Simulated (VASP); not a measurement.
## ScPd3: single point with LDA

ScPd3:

```
Sc Pd
1.0
     3.98200    0.00000    0.00000
     0.00000    3.98200    0.00000
     0.00000    0.00000    3.98200
Sc Pd
1 3
Direct
  0.00000 0.00000 0.00000
  0.00000 0.50000 0.50000
  0.50000 0.00000 0.50000
  0.50000 0.50000 0.00000
```

```yaml
Program: VASP 6.6.1
Task: single point
Functional: LDA
Potentials_or_basis: VASP PAW LDA potentials, release 64 (Sc_sv, Pd)
Cutoff: 500 eV
k_mesh: 5 × 5 × 5
Occupations: fermi-dirac, width 0.1 eV
Spin: no spin polarisation
```

```yaml
Pressure: -9.6 GPa
Band_gap_on_the_k_mesh: zero (an odd number of electrons rules out a gap without spin polarisation)
```

Levels at points of the mesh, in eV from the Fermi level:
| k point | band 18 | band 19 | band 20 | band 21 | band 22 | band 23 |
| --- | --- | --- | --- | --- | --- | --- |
| (0.00, 0.00, 0.00) | 0.13 | 0.13 | 0.13 | 3.03 | 3.03 | 3.36 |

Run time: 17 s on 1 thread of Intel(R) Xeon(R) Processor (Emerald Rapids) (shared host), peak memory 0.15 GiB.

Caveat: the cell stands under tension.
